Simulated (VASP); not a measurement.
Sc2Al: single point with r2SCAN

The system is Sc2Al.

```xyz
6
Lattice="4.8976 -0.0366 -0.0507 -2.4805 4.2614 0.0154 -0.0638 -0.0144 6.1748" Properties=species:S:1:pos:R:3 pbc="T T T"
Sc    0.0605   -0.0942   -0.0041
Sc    0.0529    0.0157    3.0375
Sc   -0.1236    2.8701    4.6667
Sc    2.3985    1.3776    1.5865
Al   -0.0487    2.7861    1.5026
Al    2.4386    1.2713    4.5078
```

| Property | Result |
| --- | --- |
| Program | VASP 6.6.1 |
| Task | single point |
| Functional | r2SCAN |
| Potentials or basis | VASP PAW PBE potentials, release 64 (Sc_sv, Al) |
| Cutoff | 550 eV |
| k mesh | 1 × 1 × 1 |
| Occupations | gaussian, width 0.1 eV |
| Spin | no spin polarisation |

```
Pressure      : -9.2 GPa
Largest force : 1.089 eV/Å
```

Forces in eV/Å, atoms in the order of the input:
```
Sc  -0.196  0.660  0.134
Sc  -0.305 -0.356  0.830
Sc   0.460 -0.590 -0.620
Sc   0.470 -0.582 -0.791
Al  -0.156  0.371  0.090
Al  -0.273  0.498  0.359
```

Stress tensor (GPa, compression positive):
```
-14.51   1.64   1.14
  1.64 -10.34   0.11
  1.14   0.11  -2.63
```

Levels at points of the mesh, in eV from the Fermi level:
| k point | band 21 | band 22 | band 23 | band 24 | band 25 | band 26 | band 27 | band 28 | band 29 | band 30 |
| --- | --- | --- | --- | --- | --- | --- | --- | --- | --- | --- |
| (0.00, 0.00, 0.00) | -1.69 | -0.53 | -0.42 | -0.35 | -0.09 | 0.09 | 0.57 | 0.62 | 2.27 | 2.59 |

Wall time 76 s on 1 thread of Oxide Virtual Turin-like Processor, with other jobs on the host, peak memory 0.23 GiB.

Caveat: the k points lie up to 1.48 Å⁻¹ apart, too coarse for converged energies, forces and pressures; the PAW data sets were made with another functional, which shifts forces and pressure a little.
